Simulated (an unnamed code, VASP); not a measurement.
# FeRuC4N4 in VASP and in the unnamed code

```
CELL_PARAMETERS angstrom
5.80415 0.00000 0.00000
0.00000 5.80415 0.00000
0.00000 0.00000 5.80415
ATOMIC_POSITIONS crystal
Fe 0.50000 0.50000 0.50000
Ru 0.00000 0.00000 0.00000
C 0.19269 0.19269 0.19269
C 0.19269 0.80731 0.80731
C 0.80731 0.19269 0.80731
C 0.80731 0.80731 0.19269
N 0.31072 0.31072 0.31072
N 0.31072 0.68928 0.68928
N 0.68928 0.31072 0.68928
N 0.68928 0.68928 0.31072
```

Alike in both runs: functional PBE; k mesh 4 × 4 × 4; occupations gaussian, width 0.1 eV; collinear spin.

The unnamed code relaxed the structure, and its values are those at the end. VASP's run is a single point on that final structure, the one shown.

|  | VASP | unnamed code |
| --- | --- | --- |
| version | VASP 6.6.1 | unnamed code |
| potentials or method | VASP PAW PBE potentials, release 64 (Fe, Ru_pv, C, N) | scalar-relativistic, plane waves, PAW |
| plane-wave cutoff (eV) | 520 | 420 |
| valence electrons in the cell | 58 | 68 |

The unnamed code gave:

```
gap on the k mesh at the Fermi level (eV)                     : 0.15
least direct gap on the mesh (eV)                             : 0.15
pressure (GPa)                                                : -0.2
rms of the force components (eV/Å)                            : 0.013
net moment per atom (μB)                                      : 0.20
size of the moment on the site where the two differ most (μB) : 3.01
```

Problem. What did VASP give for the same quantities?

Solution. gap on the k mesh at the Fermi level (eV): 0.13; least direct gap on the mesh (eV): 0.13; pressure (GPa): 0.2; rms of the force components (eV/Å): 0.139; net moment per atom (μB): 0.20; size of the moment on the site where the two differ most (μB): 3.32.

Site moments also hang on the region over which each program counts them. One of these differences is far larger than is usual between the two programs; its cause wasn't traced. VASP's potentials hold 58 valence electrons a cell and the unnamed code's 68, so a difference there can come from the potentials and not from the codes. The unnamed code's warnings: seeded moment not kept.

Noted on VASP's run: the standard files for N, O and F lose accuracy on very short bonds.

Time and hardware:

- unnamed code: 104 s of wall time on 1 thread of an Arm Neoverse V2, started by `dft run input.yaml --threads 1 --pin off --max-ram 2560MiB --backend cpu --events-out ev --progress --plain --runs-dir out`.

Each time is that of a single run on a shared host, so it is rough. The unnamed code's time covers its whole relaxation, of 5 steps. The unnamed code was a development build.
